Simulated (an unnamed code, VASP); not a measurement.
## One calculation of TiZn3, two programs

```xyz
4
Lattice="3.8791 0.0000 0.0000 0.0000 3.8791 0.0000 0.0000 0.0000 3.8791" Properties=species:S:1:pos:R:3 pbc="T T T"
Ti    0.0000    0.0000    0.0000
Zn    0.0000    1.9395    1.9395
Zn    1.9395    0.0000    1.9395
Zn    1.9395    1.9395    0.0000
```

Change from the starting cell: volume scaled by 0.96, crystal datasets.

Alike in both runs: task electric field gradients; functional LDA; k mesh 9 × 9 × 9; occupations fermi-dirac, width 0.05 eV; no spin polarisation.

|  | VASP | unnamed code |
| --- | --- | --- |
| version | VASP 6.6.1 | unnamed code |
| potentials or method | VASP PAW LDA potentials, release 64 (Ti_sv, Zn), cutoff 520 eV | all-electron PAW with datasets made for the crystal, scalar-relativistic |

```csv
,VASP,unnamed code,unnamed code less VASP
pressure (GPa),-5.8,-6.4,-0.56
size of Vzz on the site where it differs most (V/Å²),41.6,41.6,0.00
```

LDA's correlation is that of Perdew and Zunger in VASP and of Perdew and Wang (1992) in the unnamed code. The unnamed code ran all-electron here, and VASP with PAW potentials.

How long it took:

|  | VASP | unnamed code |
| --- | --- | --- |
| wall time | not given | 7.2 s |
| run on | 1 core | 1 thread |
| processor | Intel Xeon 6975P-C (Granite Rapids) | Intel Xeon 6975P-C (Granite Rapids) |
| launch command | `mpirun -np 1 vasp_std > vasp.out` | `dft run input.yaml --threads 1 --pin off --max-ram 4096MiB --backend cpu --events-out ev --progress --plain --runs-dir out` |

Each time is that of a single run on a shared host, so it is rough. A time includes anything else that the run computed. The unnamed code was a development build. These times show the scale of the cost.
